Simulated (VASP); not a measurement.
# Zr (P6_3/mmc) in VASP: single point with PBE

Aim: the single point of Zr with PBE.

Program: VASP 6.6.1. These are calculated values, not measurements. Logs are shortened: lines on timing, memory, paths and dates and some standing lists are left out, and cuts for length are marked.

## 1. The cell of the first run

The structure is hexagonal, space group P6_3/mmc (No. 194). Conventional cell: a = 3.232 Å, b = 3.232 Å, c = 5.147 Å, α = 90.00°, β = 90.00°, γ = 120.00°. Within 4.2 Å of Zr (site symmetry -6m2) lie 12 Zr at 3.18 to 3.23 Å.

## 2. Single point, PBE

Contents of INCAR:

```
SYSTEM = Zr
  ALGO = Normal
  EDIFF = 1E-6
  ENCUT = 500
  GGA = PE
  GGA_COMPAT = .FALSE.
  ISIF = 2
  ISMEAR = 0
  LASPH = .TRUE.
  LCHARG = .FALSE.
  LREAL = .FALSE.
  LWAVE = .FALSE.
  NBANDS = 19
  NELM = 120
  PREC = Accurate
  SIGMA = 0.15
```

Contents of KPOINTS:

```
k-points
0
G
  18 18 10
  0 0 0
```

Contents of POSCAR:

```
Zr
1.0
    3.2319982225      0.0000000000      0.0000000000
   -1.6159991112      2.7989925657      0.0000000000
    0.0000000000      0.0000000000      5.1470000000
Zr
2
Direct
    0.3333333333      0.6666666667      0.2500000000
    0.6666666667      0.3333333333      0.7500000000
```

Potentials or basis: VASP PAW PBE potentials, release 64 (Zr_sv).

On the command line:

```
> cat potpaw_PBE.64/Zr_sv/POTCAR > POTCAR
> mpirun -np 1 vasp_std > vasp.out
```

OUTCAR:

```text
SYSTEM = Zr
   EDIFF = 1E-6
   ENCUT = 500
   GGA = PE
   ISIF = 2
   ISMEAR = 0
   LASPH = .TRUE.
   LREAL = .FALSE.
   NELM = 120
   PREC = Accurate

 ion  position               nearest neighbor table
   1  0.333  0.667  0.250-   2 3.18   2 3.18   2 3.18   2 3.18   2 3.18   2 3.18
   2  0.667  0.333  0.750-   1 3.18   1 3.18   1 3.18   1 3.18   1 3.18   1 3.18

  LATTYP: Found a hexagonal cell.
 ALAT       =     3.2319982225
 C/A-ratio  =     1.5925132521

  Lattice vectors:

 A1 = (   3.2319982225,   0.0000000000,   0.0000000000)
 A2 = (  -1.6159991112,   2.7989925657,   0.0000000000)
 A3 = (   0.0000000000,   0.0000000000,   5.1470000000)

Analysis of symmetry for initial positions (statically):
=====================================================================
 Subroutine PRICEL returns:
 Original cell was already a primitive cell.

 Routine SETGRP: Setting up the symmetry group for a
 hexagonal supercell.

 Subroutine GETGRP returns: Found 24 space group operations
 (whereof 12 operations were pure point group operations)
 out of a pool of 24 trial point group operations.

The static configuration has the point symmetry D_3d.
 The point group associated with its full space group is D_6h.

Analysis of symmetry for dynamics (positions and initial velocities):
=====================================================================
 Subroutine PRICEL returns:
 Original cell was already a primitive cell.

 Routine SETGRP: Setting up the symmetry group for a
 hexagonal supercell.

 Subroutine GETGRP returns: Found 24 space group operations
 (whereof 12 operations were pure point group operations)
 out of a pool of 24 trial point group operations.

The dynamic configuration has the point symmetry D_3d.
 The point group associated with its full space group is D_6h.

 Subroutine INISYM returns: Found 24 space group operations
 (whereof 12 operations are pure point group operations),
 and found     1 'primitive' translations

----------------------------------------------------------------------------------------

                                     Primitive cell

  volume of cell :      46.5615

  direct lattice vectors                    reciprocal lattice vectors
     3.231998223  0.000000000  0.000000000     0.309406111  0.178635701  0.000000000
    -1.615999111  2.798992566  0.000000000     0.000000000  0.357271403  0.000000000
     0.000000000  0.000000000  5.147000000     0.000000000  0.000000000  0.194287935

  length of vectors
     3.231998223  3.231998222  5.147000000     0.357271403  0.357271403  0.194287935

  position of ions in fractional coordinates (direct lattice)
     0.333333333  0.666666667  0.250000000
     0.666666667  0.333333333  0.750000000

  ion indices of the primitive-cell ions
   primitive index   ion index
                 1           1
                 2           2

----------------------------------------------------------------------------------------

 KPOINTS: k-points

Automatic generation of k-mesh.
 Grid dimensions read from file:
 generate k-points for:   18   18   10

 Generating k-lattice:

  Cartesian coordinates                     Fractional coordinates (reciprocal lattice)
     0.017189228  0.009924206  0.000000000     0.055555556  0.000000000  0.000000000
     0.000000000  0.019848411  0.000000000     0.000000000  0.055555556  0.000000000
     0.000000000  0.000000000  0.019428793     0.000000000  0.000000000  0.100000000

  Length of vectors
     0.019848411  0.019848411  0.019428793

  Shift w.r.t. Gamma in fractional coordinates (k-lattice)
     0.000000000  0.000000000  0.000000000

 Subroutine IBZKPT returns following result:
 ===========================================

 Found    222 irreducible k-points:

 Following reciprocal coordinates:
            Coordinates               Weight
  0.000000  0.000000  0.000000      1.000000
  0.055556 -0.000000  0.000000      6.000000
  0.111111 -0.000000  0.000000      6.000000
  0.166667 -0.000000  0.000000      6.000000
  0.222222  0.000000  0.000000      6.000000
  0.277778  0.000000  0.000000      6.000000
[... 16 lines left out ...]
  0.333333  0.111111  0.000000     12.000000
  0.388889  0.111111  0.000000     12.000000
 [... further k-points ...]
   k-points           NKPTS =    222   k-points in BZ     NKDIM =    222   number of bands    NBANDS=     19
   number of dos      NEDOS =    301   number of ions     NIONS =      2
   total plane-waves  NPLWV =  23040
   dimension x,y,z NGX =    24 NGY =   24 NGZ =   40
   dimension x,y,z NGXF=    48 NGYF=   48 NGZF=   80
   ions per type =               2
   NGX,Y,Z   is equivalent  to a cutoff of  12.35, 12.35, 12.92 a.u.
   NGXF,Y,Z  is equivalent  to a cutoff of  24.69, 24.69, 25.84 a.u.
 SYSTEM =  Zr
   PREC   = accura    normal or accurate (medium, high low for compatibility)
   ISTART =      0    job   : 0-new  1-cont  2-samecut
   ICHARG =      2    charge: 1-file 2-atom 10-const
   ISPIN  =      1    spin polarized calculation?
   LNONCOLLINEAR =      F non collinear calculations
   LSORBIT =      F    spin-orbit coupling
   LASPH  =      T    aspherical Exc in radial PAW
   ENCUT  =  500.0 eV  36.75 Ry    6.06 a.u.   5.89  5.89  9.38*2*pi/ulx,y,z
   NELM   =    120;   NELMIN=  2; NELMDL= -5     # of ELM steps
   EDIFF  = 0.1E-05   stopping-criterion for ELM
   LREAL  =      F    real-space projection
   EDIFFG = 0.1E-04   stopping-criterion for IOM
   NSW    =      0    number of steps for IOM
   IBRION =     -1    ionic relax: 0-MD 1-quasi-New 2-CG
   NFREE  =      0    steps in history (QN), initial steepest desc. (CG)
   ISIF   =      2    stress and relaxation
   ISYM   =      2    0-nonsym 1-usesym 2-fastsym
   POTIM  = 0.5000    time-step for ionic-motion
   TEBEG  =    0.0;   TEEND  =   0.0 temperature during run
   PSTRESS=    0.0 pullay stress
   NELECT =      24.0000    total number of electrons
   NUPDOWN=      -1.0000    fix difference up-down
   EMIN   =  10.00;   EMAX   =-10.00  energy-range for DOS
   EFERMI =   0.00;   METHOD = LEGACY
   ISMEAR =     0;   SIGMA  =   0.15  broadening in eV -4-tet -1-fermi 0-gaus
   EFERMI_NEDOS =   21; number of points for ismear=-14 and -15
   IALGO  =     38    algorithm
   IMIX   =      4    mixing-type and parameters
     AMIX     =   0.40;   BMIX     =  1.00
     AMIX_MAG =   1.60;   BMIX_MAG =  1.00
  volume/ion in A,a.u.               =      23.28       157.11
  Fermi-wavevector in a.u.,A,eV,Ry     =   1.312612  2.480476 23.442147  1.722949
  Thomas-Fermi vector in A             =   2.442992
   LORBIT       =      0    0 simple, 1 ext, 2 COOP (PROOUT), +10 PAW based schemes
   GGA     = PE    functional components
   LHFCALC =     F    Hartree Fock is set to
   AEXX    =    0.0000 exact exchange contribution
   IVDW    =     0    specifies the selected vdW correction
   LEPSILON=     F    determine dielectric tensor
   LRPA    =     F    only Hartree local field effects (RPA)
 non-spin polarized calculation
 Gauss-broadening in eV      SIGMA  =   0.15
  energy-cutoff  :      500.00
  volume of cell :       46.56
 maximum number of plane-waves:      1196
 NGX is ok and might be reduce to    24

 number of electron      24.0000000 magnetization

 Free energy of the ion-electron system (eV)
  ---------------------------------------------------
  ext. energy  EPLUGINS =         0.00000000
  ---------------------------------------------------
  free energy    TOTEN  =       -17.05161971 eV

  energy without entropy =      -17.02864654  energy(sigma->0) =      -17.04013313

 E-fermi :   8.9941     XC(G=0): -11.0821

 val. band max:        8.9881481176   @ k =   0.1111   0.0556   0.1000
 cond. band min:       8.9953342272   @ k =   0.3333   0.2778   0.3000
 fundamental gap:      0.0071861097
 Fermi energy:         8.9940708195

 k-point     1 :       0.0000    0.0000    0.0000
  band No.  band energies     occupation
      1     -39.8440      2.00000
      2     -39.6895      2.00000
      3     -18.3668      2.00000
      4     -17.4977      2.00000
      5     -17.4977      2.00000
      6     -17.3602      2.00000
[... 11 lines left out ...]
     18      11.1301      0.00000
     19      13.4262      0.00000

 k-point     2 :       0.0556   -0.0000    0.0000
  band No.  band energies     occupation
      1     -39.8405      2.00000
      2     -39.6881      2.00000
      3     -18.3573      2.00000
      4     -17.5187      2.00000
      5     -17.5047      2.00000
      6     -17.3781      2.00000
[... 11 lines left out ...]
     18      11.0519      0.00000
     19      13.4848      0.00000

 k-point     3 :       0.1111   -0.0000    0.0000
  band No.  band energies     occupation
      1     -39.8302      2.00000
      2     -39.6839      2.00000
      3     -18.3295      2.00000
      4     -17.5793      2.00000
      5     -17.5243      2.00000
      6     -17.4405      2.00000
[... 11 lines left out ...]
     18      10.8491      0.00000
     19      13.6302      0.00000

 k-point     4 :       0.1667   -0.0000    0.0000
  band No.  band energies     occupation
      1     -39.8142      2.00000
      2     -39.6778      2.00000
      3     -18.2849      2.00000
      4     -17.6720      2.00000
      5     -17.5536      2.00000
      6     -17.5338      2.00000
[... 407 lines left out ...]
     18      13.4770      0.00000
     19      14.0337      0.00000

 k-point    23 :       0.3333    0.1111    0.0000
  band No.  band energies     occupation
      1     -39.7229      2.00000
      2     -39.6570      2.00000
      3     -18.0920      2.00000
      4     -17.9934      2.00000
      5     -17.9452      2.00000
      6     -17.7150      2.00000
[... 11 lines left out ...]
     18      14.0736      0.00000
     19      14.2082      0.00000

 k-point    24 :       0.3889    0.1111    0.0000
  band No.  band energies     occupation
      1     -39.7085      2.00000
      2     -39.6576      2.00000
      3     -18.1472      2.00000
      4     -17.9829      2.00000
      5     -17.9365      2.00000
      6     -17.7416      2.00000
[... 11 lines left out ...]
     18      14.0950      0.00000
     19      14.8685      0.00000

 [... further k-points ...]

------------------------ aborting loop because EDIFF is reached ----------------------------------------

  FORCE on cell =-STRESS in cart. coord.  units (eV):
  Direction    XX          YY          ZZ          XY          YZ          ZX
  --------------------------------------------------------------------------------------
  -------------------------------------------------------------------------------------
  Total        0.1051696      0.1051696      0.2409210      0.0000000      0.0000000      0.0000000
  in kB        3.6188753      3.6188753      8.2900696      0.0000000      0.0000000      0.0000000
  external PRESSURE =       5.1759400 kB  Pullay stress =       0.0000000 kB

 VOLUME and BASIS-vectors are now :
 -----------------------------------------------------------------------------
  energy-cutoff  :      500.00
  volume of cell :       46.56
      direct lattice vectors                 reciprocal lattice vectors
     3.231998223  0.000000000  0.000000000     0.309406111  0.178635701  0.000000000
    -1.615999111  2.798992566  0.000000000     0.000000000  0.357271403  0.000000000
     0.000000000  0.000000000  5.147000000     0.000000000  0.000000000  0.194287935

 POSITION                                       TOTAL-FORCE (eV/Angst)
 -----------------------------------------------------------------------------------
     -0.00000      1.86600      1.28675        -0.000000      0.000000      0.000000
      1.61600      0.93300      3.86025         0.000000      0.000000      0.000000
 -----------------------------------------------------------------------------------
    total drift:                               -0.000000      0.000000     -0.000000

  FREE ENERGIE OF THE ION-ELECTRON SYSTEM (eV)
  ---------------------------------------------------
  free  energy   TOTEN  =       -17.0516197120 eV

  energy  without entropy=      -17.0286465406  energy(sigma->0) =      -17.04013313
```

It took 78 s on 1 thread of Intel Xeon (Emerald Rapids), shared host; peak memory 0.27 GiB.

What came out:

| Item | Value |
| --- | --- |
| Free energy | -17.0516 eV |
| Pressure | 0.5 GPa |
| Band gap on the k mesh | zero (bands 12 and 13 overlap by 1.20 eV) |

Levels at points of the mesh, in eV from the Fermi level:
| k point | band 8 | band 9 | band 10 | band 11 | band 12 | band 13 | band 14 | band 15 | band 16 | band 17 |
| --- | --- | --- | --- | --- | --- | --- | --- | --- | --- | --- |
| (0.00, 0.00, 0.00) | -26.35 | -5.66 | -3.03 | 0.86 | 0.86 | 1.01 | 1.17 | 1.56 | 1.56 | 2.14 |
| (0.50, 0.00, 0.00) | -26.46 | -2.57 | -2.51 | -2.14 | -0.22 | 0.54 | 0.78 | 1.46 | 4.89 | 5.29 |
| (0.00, 0.00, 0.50) | -26.42 | -3.95 | -3.95 | 0.05 | 0.05 | 0.77 | 0.77 | 0.77 | 0.77 | 3.95 |
| (0.50, 0.00, 0.50) | -26.58 | -2.86 | -2.86 | -1.05 | -1.05 | 1.63 | 1.63 | 2.21 | 2.21 | 5.12 |
